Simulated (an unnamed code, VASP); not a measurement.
# One calculation of AlNi, two programs

```
CELL_PARAMETERS angstrom
2.07665 -2.07661 0.00000
2.07665 2.07661 0.00000
0.00000 0.00000 3.13250
ATOMIC_POSITIONS crystal
Al 0.00000 0.00000 0.00000
Ni 0.50000 0.50000 0.50000
```

Alike in both runs: task single point; functional PBE; k mesh 16 × 16 × 16; occupations gaussian, width 0.15 eV; no spin polarisation.

|  | VASP | unnamed code |
| --- | --- | --- |
| version | VASP 6.6.1 | unnamed code |
| potentials or method | VASP PAW PBE potentials, release 64 (Al, Ni) | scalar-relativistic, plane waves, PAW |
| plane-wave cutoff (eV) | 520 | 520 |
| valence electrons in the cell | 13 | 21 |

The unnamed code gave:

* gap on the k mesh at the Fermi level (eV): none
* pressure (GPa): -13.6
* traceless stress, the component that is largest in VASP (GPa): -1.82

**Question.** What did VASP give for the same quantities?

**Answer.** gap on the k mesh at the Fermi level (eV): none; pressure (GPa): -13.6; traceless stress, the component that is largest in VASP (GPa): -1.87.

A gap of «none» marks a metal or a gap that the smearing closes. VASP's potentials hold 13 valence electrons a cell and the unnamed code's 21, so a difference there can come from the potentials and not from the codes. The unnamed code's warnings: near symmetry operations not taken.

Time and hardware:

- unnamed code: 17 s of wall time on 2 threads of an Arm Neoverse N1, started by `dft run input.yaml --threads 2 --pin off --max-ram 4096MiB --backend cpu --events-out ev --progress --plain --runs-dir out`.

Each time is that of a single run on a shared host, so it is rough. A run may also have computed things that aren't shown. The unnamed code was a development build. These times show the scale of the cost.
